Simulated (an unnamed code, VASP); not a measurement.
Two plane-wave programs on Si2W

```
Si W
1.0
     0.00000   -3.21129    0.00000
    -3.21129    0.00000    0.00000
     0.00000    0.00000   -7.80462
Si W
4 2
Direct
  0.00000 0.00000 0.66518
  0.50000 0.50000 0.16518
  0.00000 0.00000 0.33482
  0.50000 0.50000 0.83482
  0.50000 0.50000 0.50000
  0.00000 0.00000 0.00000
```

Alike in both runs: task single point; functional r2SCAN; k mesh 10 × 10 × 6; occupations gaussian, width 0.15 eV; collinear spin.

|  | VASP | unnamed code |
| --- | --- | --- |
| version | VASP 6.6.1 | unnamed code |
| potentials or method | VASP PAW PBE potentials, release 64 (Si, W_sv) | scalar-relativistic, plane waves, PAW |
| plane-wave cutoff (eV) | 520 | 500 |
| valence electrons in the cell | 44 | 44 |

```csv
,VASP,unnamed code,unnamed code less VASP
gap on the k mesh at the Fermi level (eV),none,none,-
pressure (GPa),0.3,0.0,-0.28
"traceless stress, the component that is largest in VASP (GPa)",-0.34,-0.16,+0.182
rms of the force components (eV/Å),0.008,0.012,+0.0039
```

VASP's potentials were made for PBE, not for r2SCAN. Atom by atom the forces differ by 0.004 eV/Å (rms over components). A gap of «none» marks a metal or a gap that the smearing closes. With one functional, cell and mesh, what is left measures potentials, basis and numerics. The unnamed code's warnings: no starting moments, stability check not made.

Spin-orbit coupling is off throughout.

Cost of the runs:

|  | VASP | unnamed code |
| --- | --- | --- |
| wall time | not given | 11 s |
| run on | 1 core | 2 threads |
| processor | Intel Xeon 6975P-C (Granite Rapids) | Intel Xeon 6975P-C (Granite Rapids) |
| launch command | `mpirun -np 1 vasp_std > vasp.out` | `dft run input.yaml --threads 2 --pin off --max-ram 5120MiB --backend cpu --events-out ev --progress --plain --runs-dir out` |

Each time is that of a single run on a shared host, so it is rough. A run may also have computed things that aren't shown. The unnamed code was a development build. These times show the scale of the cost.
